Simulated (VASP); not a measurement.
# Al5Ga (Imm2) in VASP: single point with PBE

Aim: the single point of Al5Ga with PBE.

Everything below comes from runs of VASP 6.6.1. Logs are shortened: lines on timing, memory, paths and dates and some standing lists are left out, and cuts for length are marked.

### 1 The cell of the first run

Symmetry: Imm2, No. 44, orthorhombic system. Conventional cell: a = 6.614 Å, b = 6.653 Å, c = 5.314 Å, α = 90.00°, β = 90.00°, γ = 90.00°. Within 3.7 Å of Al (site symmetry mm2) lie 8 Al at 2.73 to 2.74 Å and 4 Ga at 3.53 to 3.62 Å. Within 3.5 Å of Al (site symmetry 1) lie 6 Al at 2.68 to 2.80 Å and 3 Ga at 2.79 to 3.31 Å. Within 3.7 Å of Ga (site symmetry mm2) lie 16 Al at 2.79 to 3.62 Å.

The cell was generated, and may not be a known phase.

### 2 Single point, PBE

INCAR

```
SYSTEM = Al5Ga
  ALGO = Normal
  EDIFF = 1E-6
  ENCUT = 500
  GGA = PE
  GGA_COMPAT = .False.
  ISIF = 2
  ISMEAR = 0
  LASPH = .True.
  LCHARG = .True.
  LELF = .True.
  LREAL = .False.
  LVHAR = .True.
  LWAVE = .False.
  NBANDS = 23
  NELM = 120
  PREC = Accurate
  SIGMA = 0.2
```

KPOINTS

```
k-points
0
Gamma
  4 4 4
  0 0 0
```

POSCAR

```
Al5Ga
1.0
   -3.3263276414      3.3070551333      2.6567737347
    3.3263276414     -3.3070551333      2.6567737347
    3.3263276414      3.3070551333     -2.6567737347
Al Ga
5 1
Direct
    1.0075571347      0.5075571347      0.5000000000
    0.0481383312      0.0500433564      0.5946113185
    0.4554320378      0.4535270127      0.4053886815
    0.0481383312      0.4535270127      0.9980949749
    0.4554320378      0.0500433564      0.0019050251
    0.7407890973      0.7407890973      0.0000000000
```

Potentials or basis: VASP PAW PBE potentials, release 64 (Al, Ga_d).

The run is started by

```console
$ cat potpaw_PBE.64/Al/POTCAR potpaw_PBE.64/Ga_d/POTCAR > POTCAR
$ mpirun -np 1 vasp_std > vasp.out
```

OUTCAR:

```text
SYSTEM = Al5Ga
   EDIFF = 1E-6
   ENCUT = 500
   GGA = PE
   ISIF = 2
   ISMEAR = 0
   LASPH = .True.
   LREAL = .False.
   NELM = 120
   PREC = Accurate

 ion  position               nearest neighbor table
   1  0.008  0.508  0.500-   3 2.73   4 2.73   5 2.73   2 2.73   2 2.74   5 2.74   3 2.74   4 2.74

   2  0.048  0.050  0.595-   4 2.68   5 2.69   1 2.73   1 2.74   6 2.79   3 2.80   3 2.80
   3  0.455  0.454  0.405-   5 2.68   4 2.69   1 2.73   1 2.74   6 2.79   2 2.80   2 2.80
   4  0.048  0.454  0.998-   2 2.68   3 2.69   1 2.73   1 2.74   6 2.79   5 2.80   5 2.80
   5  0.455  0.050  0.002-   3 2.68   2 2.69   1 2.73   1 2.74   6 2.79   4 2.80   4 2.80
   6  0.741  0.741  0.000-   4 2.79   3 2.79   2 2.79   5 2.79

  LATTYP: Found a body centered orthorhombic cell.
 ALAT       =     5.3135474694
 B/A-ratio  =     1.2447635604
 C/A-ratio  =     1.2520176626

  Lattice vectors:

 A1 = (  -3.3263276414,   3.3070551333,  -2.6567737347)
 A2 = (  -3.3263276414,  -3.3070551333,   2.6567737347)
 A3 = (   3.3263276414,   3.3070551333,   2.6567737347)

Analysis of symmetry for initial positions (statically):
=====================================================================
 Subroutine PRICEL returns:
 Original cell was already a primitive cell.

 Routine SETGRP: Setting up the symmetry group for a
 body centered orthorhombic supercell.

 Subroutine GETGRP returns: Found  4 space group operations
 (whereof  4 operations were pure point group operations)
 out of a pool of  8 trial point group operations.

The static configuration has the point symmetry C_2v.

Analysis of symmetry for dynamics (positions and initial velocities):
=====================================================================
 Subroutine PRICEL returns:
 Original cell was already a primitive cell.

 Routine SETGRP: Setting up the symmetry group for a
 body centered orthorhombic supercell.

 Subroutine GETGRP returns: Found  4 space group operations
 (whereof  4 operations were pure point group operations)
 out of a pool of  8 trial point group operations.

The dynamic configuration has the point symmetry C_2v.

 Subroutine INISYM returns: Found  4 space group operations
 (whereof  4 operations are pure point group operations),
 and found     1 'primitive' translations

----------------------------------------------------------------------------------------

                                     Primitive cell

  volume of cell :     116.9018

  direct lattice vectors                    reciprocal lattice vectors
    -3.326327641  3.307055133  2.656773735     0.000000000  0.151191915  0.188198187
     3.326327641 -3.307055133  2.656773735     0.150315920  0.000000000  0.188198187
     3.326327641  3.307055133 -2.656773735     0.150315920  0.151191915  0.000000000

  length of vectors
     5.390687888  5.390687888  5.390687888     0.241407442  0.240859780  0.213199135

  position of ions in fractional coordinates (direct lattice)
     0.007557135  0.507557135  0.500000000
     0.048138331  0.050043356  0.594611319
     0.455432038  0.453527013  0.405388681
     0.048138331  0.453527013  0.998094975
     0.455432038  0.050043356  0.001905025
     0.740789097  0.740789097  0.000000000

  ion indices of the primitive-cell ions
   primitive index   ion index
                 1           1
                 2           2
                 3           3
                 4           4
                 5           5
                 6           6

----------------------------------------------------------------------------------------

 KPOINTS: k-points

Automatic generation of k-mesh.
 Grid dimensions read from file:
 generate k-points for:    4    4    4

 Generating k-lattice:

  Cartesian coordinates                     Fractional coordinates (reciprocal lattice)
     0.000000000  0.037797979  0.047049547     0.250000000 -0.000000000  0.000000000
     0.037578980  0.000000000  0.047049547     0.000000000  0.250000000  0.000000000
     0.037578980  0.037797979  0.000000000     0.000000000 -0.000000000  0.250000000

  Length of vectors
     0.060351860  0.060214945  0.053299784

  Shift w.r.t. Gamma in fractional coordinates (k-lattice)
     0.000000000  0.000000000  0.000000000

 Subroutine IBZKPT returns following result:
 ===========================================

 Found     18 irreducible k-points:

 Following reciprocal coordinates:
            Coordinates               Weight
  0.000000  0.000000  0.000000      1.000000
  0.250000 -0.000000  0.000000      4.000000
  0.500000 -0.000000  0.000000      2.000000
 -0.000000  0.250000  0.000000      4.000000
  0.250000  0.250000  0.000000      8.000000
  0.500000  0.250000  0.000000      8.000000
[... 10 lines left out ...]
 -0.250000 -0.250000  0.250000      2.000000
  0.500000  0.500000  0.500000      1.000000
   k-points           NKPTS =     18   k-points in BZ     NKDIM =     18   number of bands    NBANDS=     23
   number of dos      NEDOS =    301   number of ions     NIONS =      6
   total plane-waves  NPLWV =  64000
   dimension x,y,z NGX =    40 NGY =   40 NGZ =   40
   dimension x,y,z NGXF=    80 NGYF=   80 NGZF=   80
   ions per type =               5   1
   NGX,Y,Z   is equivalent  to a cutoff of  12.34, 12.34, 12.34 a.u.
   NGXF,Y,Z  is equivalent  to a cutoff of  24.67, 24.67, 24.67 a.u.
 SYSTEM =  Al5Ga
   PREC   = accura    normal or accurate (medium, high low for compatibility)
   ISTART =      0    job   : 0-new  1-cont  2-samecut
   ICHARG =      2    charge: 1-file 2-atom 10-const
   ISPIN  =      1    spin polarized calculation?
   LNONCOLLINEAR =      F non collinear calculations
   LSORBIT =      F    spin-orbit coupling
   LASPH  =      T    aspherical Exc in radial PAW
   ENCUT  =  500.0 eV  36.75 Ry    6.06 a.u.   9.83  9.83  9.83*2*pi/ulx,y,z
   NELM   =    120;   NELMIN=  2; NELMDL= -5     # of ELM steps
   EDIFF  = 0.1E-05   stopping-criterion for ELM
   LREAL  =      F    real-space projection
   EDIFFG = 0.1E-04   stopping-criterion for IOM
   NSW    =      0    number of steps for IOM
   IBRION =     -1    ionic relax: 0-MD 1-quasi-New 2-CG
   NFREE  =      0    steps in history (QN), initial steepest desc. (CG)
   ISIF   =      2    stress and relaxation
   ISYM   =      2    0-nonsym 1-usesym 2-fastsym
   POTIM  = 0.5000    time-step for ionic-motion
   TEBEG  =    0.0;   TEEND  =   0.0 temperature during run
   PSTRESS=    0.0 pullay stress
   NELECT =      28.0000    total number of electrons
   NUPDOWN=      -1.0000    fix difference up-down
   EMIN   =  10.00;   EMAX   =-10.00  energy-range for DOS
   EFERMI =   0.00;   METHOD = LEGACY
   ISMEAR =     0;   SIGMA  =   0.20  broadening in eV -4-tet -1-fermi 0-gaus
   EFERMI_NEDOS =   21; number of points for ismear=-14 and -15
   IALGO  =     38    algorithm
   IMIX   =      4    mixing-type and parameters
     AMIX     =   0.40;   BMIX     =  1.00
     AMIX_MAG =   1.60;   BMIX_MAG =  1.00
  volume/ion in A,a.u.               =      19.48       131.48
  Fermi-wavevector in a.u.,A,eV,Ry     =   1.016687  1.921259 14.063689  1.033652
  Thomas-Fermi vector in A             =   2.150045
   LORBIT       =      0    0 simple, 1 ext, 2 COOP (PROOUT), +10 PAW based schemes
   GGA     = PE    functional components
   LHFCALC =     F    Hartree Fock is set to
   AEXX    =    0.0000 exact exchange contribution
   IVDW    =     0    specifies the selected vdW correction
   LEPSILON=     F    determine dielectric tensor
   LRPA    =     F    only Hartree local field effects (RPA)
 non-spin polarized calculation
 Gauss-broadening in eV      SIGMA  =   0.20
  energy-cutoff  :      500.00
  volume of cell :      116.90
 maximum number of plane-waves:      3002
   NGX = 19   NGY = 19   NGZ = 19

 number of electron      27.9999997 magnetization

 Free energy of the ion-electron system (eV)
  ---------------------------------------------------
  ext. energy  EPLUGINS =         0.00000000
  ---------------------------------------------------
  free energy    TOTEN  =       -20.79020896 eV

  energy without entropy =      -20.77303398  energy(sigma->0) =      -20.78162147

 E-fermi :   6.0197     XC(G=0):  -9.7067

 val. band max:        5.9128918496   @ k =   0.2500   0.2500   0.2500
 cond. band min:       6.1858999529   @ k =   0.2500   0.2500   0.2500
 fundamental gap:      0.2730081033
 Fermi energy:         6.0196743936

 k-point     1 :       0.0000    0.0000    0.0000
  band No.  band energies     occupation
      1      -8.8161      2.00000
      2      -8.8145      2.00000
      3      -8.7978      2.00000
      4      -8.7965      2.00000
      5      -8.7685      2.00000
      6      -4.2554      2.00000
[... 15 lines left out ...]
     22       9.9319      0.00000
     23      15.0048      0.00000

 k-point     2 :       0.2500   -0.0000    0.0000
  band No.  band energies     occupation
      1      -8.8151      2.00000
      2      -8.8131      2.00000
      3      -8.7979      2.00000
      4      -8.7964      2.00000
      5      -8.7690      2.00000
      6      -3.7364      2.00000
[... 15 lines left out ...]
     22      11.7232      0.00000
     23      11.8812      0.00000

 k-point     3 :       0.5000   -0.0000    0.0000
  band No.  band energies     occupation
      1      -8.8143      2.00000
      2      -8.8119      2.00000
      3      -8.7980      2.00000
      4      -8.7960      2.00000
      5      -8.7695      2.00000
      6      -2.4363      2.00000
[... 15 lines left out ...]
     22      11.0328      0.00000
     23      11.0881      0.00000
[... 339 lines left out ...]
 k-point    17 :      -0.2500   -0.2500    0.2500
  band No.  band energies     occupation
      1      -8.8143      2.00000
      2      -8.8111      2.00000
      3      -8.7979      2.00000
      4      -8.7966      2.00000
      5      -8.7698      2.00000
      6      -3.0220      2.00000
[... 15 lines left out ...]
     22      11.2429      0.00000
     23      12.0003      0.00000

 k-point    18 :       0.5000    0.5000    0.5000
  band No.  band energies     occupation
      1      -8.8184      2.00000
      2      -8.8082      2.00000
      3      -8.7952      2.00000
      4      -8.7939      2.00000
      5      -8.7713      2.00000
      6      -1.2087      2.00000
[... 15 lines left out ...]
     22      11.4289      0.00000
     23      12.2799      0.00000

------------------------ aborting loop because EDIFF is reached ----------------------------------------

  FORCE on cell =-STRESS in cart. coord.  units (eV):
  Direction    XX          YY          ZZ          XY          YZ          ZX
  --------------------------------------------------------------------------------------
  -------------------------------------------------------------------------------------
  Total       -0.1127806      0.0954891     -0.1862653      0.0000000      0.0000000      0.0000000
  in kB       -1.5456955      1.3087102     -2.5528284      0.0000000      0.0000000      0.0000000
  external PRESSURE =      -0.9299379 kB  Pullay stress =       0.0000000 kB

 VOLUME and BASIS-vectors are now :
 -----------------------------------------------------------------------------
  energy-cutoff  :      500.00
  volume of cell :      116.90
      direct lattice vectors                 reciprocal lattice vectors
    -3.326327641  3.307055133  2.656773735     0.000000000  0.151191915  0.188198187
     3.326327641 -3.307055133  2.656773735     0.150315920  0.000000000  0.188198187
     3.326327641  3.307055133 -2.656773735     0.150315920  0.151191915  0.000000000

 POSITION                                       TOTAL-FORCE (eV/Angst)
 -----------------------------------------------------------------------------------
      3.32633      0.00000      0.04016        -0.000000     -0.000000     -0.027426
      1.98421      1.96011     -1.31890         0.011179      0.010009      0.001598
      1.34212      1.34694      1.33787        -0.011179     -0.010009      0.001598
      4.66845      1.96011     -1.31890        -0.011179      0.010009      0.001598
     -1.34212      1.34694      1.33787         0.011179     -0.010009      0.001598
      0.00000      0.00000      3.93622         0.000000     -0.000000      0.021033
 -----------------------------------------------------------------------------------
    total drift:                                0.000001      0.000001      0.000788

  FREE ENERGIE OF THE ION-ELECTRON SYSTEM (eV)
  ---------------------------------------------------
  free  energy   TOTEN  =       -20.7902089566 eV

  energy  without entropy=      -20.7730339788  energy(sigma->0) =      -20.78162147
```

Run time: 57 s. Hardware: 1 thread of Intel Xeon (Emerald Rapids), shared host; peak memory 0.25 GiB.

Results:

```
Free energy            : -20.7902 eV
Pressure               : -0.1 GPa
Largest force          : 0.027 eV/Å
Band gap on the k mesh : zero (bands 14 and 15 overlap by 2.53 eV)
```

Forces on the atoms (eV/Å):
```
Al   0.000  0.000 -0.027
Al   0.011  0.010  0.002
Al  -0.011 -0.010  0.002
Al  -0.011  0.010  0.002
Al   0.011 -0.010  0.002
Ga   0.000  0.000  0.021
```

Levels at points of the mesh, in eV from the Fermi level:
```tsv
k point	band 10	band 11	band 12	band 13	band 14	band 15	band 16	band 17	band 18	band 19
(0.00, 0.00, 0.00)	-3.89	-2.37	-1.95	-1.93	-1.83	-1.69	-1.52	-1.09	0.90	2.69
(0.50, 0.00, 0.00)	-4.57	-3.87	-2.01	-1.01	0.84	1.62	1.86	2.05	2.60	2.79
(0.00, 0.50, 0.00)	-4.49	-3.81	-2.08	-1.03	0.79	1.58	1.86	2.02	2.45	2.83
(0.50, 0.50, 0.00)	-3.52	-3.14	-2.16	-1.99	-1.55	-0.79	2.12	2.60	2.91	3.07
(0.50, 0.50, 0.50)	-5.37	-3.74	0.19	0.53	0.54	1.31	2.01	2.17	2.19	3.27
```

Caveat: the k points lie up to 0.38 Å⁻¹ apart, too coarse for converged energies and pressures of a metal.

The gap in the log of VASP goes by the Fermi energy; the results here count the filled bands.